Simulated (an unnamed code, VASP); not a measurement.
## One calculation of C, two programs

```
C
1.0
     1.22191   -2.11643    0.00000
     1.22191    2.11643    0.00000
     0.00000    0.00000    7.24554
C
4
Direct
  0.08338 0.91662 0.75314
  0.58338 0.41662 0.24686
  0.91662 0.08338 0.24686
  0.41662 0.58338 0.75314
```

Alike in both runs: task single point; functional PBEsol; k mesh 16 × 16 × 5; no spin polarisation.

|  | VASP | unnamed code |
| --- | --- | --- |
| version | VASP 6.6.1 | unnamed code |
| potentials or method | VASP PAW PBE potentials, release 64 (C), cutoff 600 eV | plane waves, PAW |
| occupations | fermi-dirac, width 0.1 eV | fermi-dirac |
| valence electrons in the cell | 16 | 16 |

|  | VASP | unnamed code | unnamed code less VASP |
| --- | --- | --- | --- |
| pressure (GPa) | 5.2 | 4.9 | -0.25 |
| traceless stress, the component that is largest in VASP (GPa) | -5.27 | -4.73 | +0.547 |

VASP's potentials were made for PBE, not for PBEsol.
